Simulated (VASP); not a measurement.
## Cd16Te16O (a cell with a defect): single point with PBE

The system is Cd16Te16O (a cell with a defect).

```
CELL_PARAMETERS angstrom
-6.55625 6.55625 -6.55625
6.55625 6.55625 6.55625
6.55625 -6.55625 -6.55625
ATOMIC_POSITIONS crystal
Cd 0.00766 0.01042 0.00184
Cd 0.95464 0.20125 0.70339
Cd 0.00394 0.50653 0.49615
Cd 0.02911 0.75015 0.25079
Cd 0.25007 0.01023 0.75814
Cd 0.25563 0.26337 0.50334
Cd 0.29793 0.52541 0.23440
Cd 0.25210 0.73382 0.99454
Cd 0.49732 0.00363 0.50622
Cd 0.49953 0.24431 0.24927
Cd 0.49375 0.52168 0.03526
Cd 0.50244 0.75146 0.76446
Cd 0.74598 0.98778 0.24212
Cd 0.75924 0.26323 0.01185
Cd 0.75244 0.51143 0.75511
Cd 0.69653 0.71169 0.43892
Te 0.97875 0.97168 0.72940
Te 0.99296 0.24778 0.48474
Te 0.02795 0.50195 0.25190
Te 0.01163 0.75899 0.99887
Te 0.25345 0.01302 0.50768
Te 0.25651 0.26209 0.25203
Te 0.19803 0.45833 0.93948
Te 0.25044 0.75675 0.75226
Te 0.49762 0.99030 0.24896
Te 0.50460 0.25876 0.00547
Te 0.50283 0.50382 0.76769
Te 0.50245 0.76758 0.52792
Te 0.75565 0.00842 0.00342
Te 0.74385 0.25611 0.75184
Te 0.75002 0.49881 0.49801
Te 0.78849 0.76101 0.24550
O 0.49725 0.62455 0.23566
```

- Program: VASP 6.6.1
- Task: single point
- Functional: PBE
- Potentials or basis: VASP PAW PBE potentials, release 64 (Cd, Te, O)
- Cutoff: 520 eV
- k mesh: 1 × 1 × 1, shifted
- Occupations: fermi-dirac, width 0.01 eV
- Spin: no spin polarisation
- Dipole correction: no
- Charge: -2
- Further INCAR settings: LREAL = Auto; ALGO = Normal; EDIFF = 1e-06; NBANDS = 169; NELECT = 296.0

The largest force is 0.353 eV/Å.

Forces in eV/Å, atoms in the order of the input:
```
Cd  -0.015  0.028  0.048
Cd   0.044  0.047 -0.040
Cd   0.018  0.004  0.031
Cd  -0.012  0.039 -0.013
Cd   0.010 -0.002  0.044
Cd   0.010  0.007  0.005
Cd   0.038 -0.189 -0.031
Cd   0.037 -0.001  0.123
Cd   0.008 -0.001 -0.015
Cd  -0.040 -0.027 -0.036
Cd  -0.122  0.014 -0.040
Cd   0.039 -0.026 -0.026
Cd   0.011  0.091 -0.020
Cd  -0.008  0.018  0.030
Cd  -0.005  0.009  0.036
Cd  -0.026 -0.027  0.083
Te  -0.035 -0.018  0.068
Te   0.041  0.030 -0.011
Te  -0.007  0.017 -0.001
Te   0.007 -0.007  0.044
Te   0.009  0.021  0.005
Te  -0.031 -0.016 -0.020
Te   0.059  0.052 -0.009
Te   0.005  0.013  0.039
Te  -0.053 -0.032 -0.033
Te  -0.023 -0.017 -0.004
Te   0.019 -0.024 -0.018
Te   0.066 -0.045 -0.004
Te   0.010  0.037  0.015
Te   0.009  0.037  0.013
Te  -0.009  0.015  0.046
Te  -0.019  0.079  0.019
O   -0.036 -0.127 -0.327
```

Levels at points of the mesh, in eV from the Fermi level:
```
           k point  band 145  band 146  band 147  band 148  band 149  band 150  band 151  band 152
(0.25, 0.25, 0.25)     -0.87     -0.81     -0.34     -0.31      1.26      1.32      1.35      1.51
```

It took 13 min on 1 thread of Oxide Virtual Turin-like Processor, on a shared host, peak memory 1.1 GiB.

Caveat: the k points lie up to 0.68 Å⁻¹ apart; the cell carries a net charge on a neutralising background, which shifts energy and pressure; the cell is charged against a uniform background, so pressure and absolute levels hang on convention; spin-orbit coupling is left out, which moves the levels of the heavy elements.
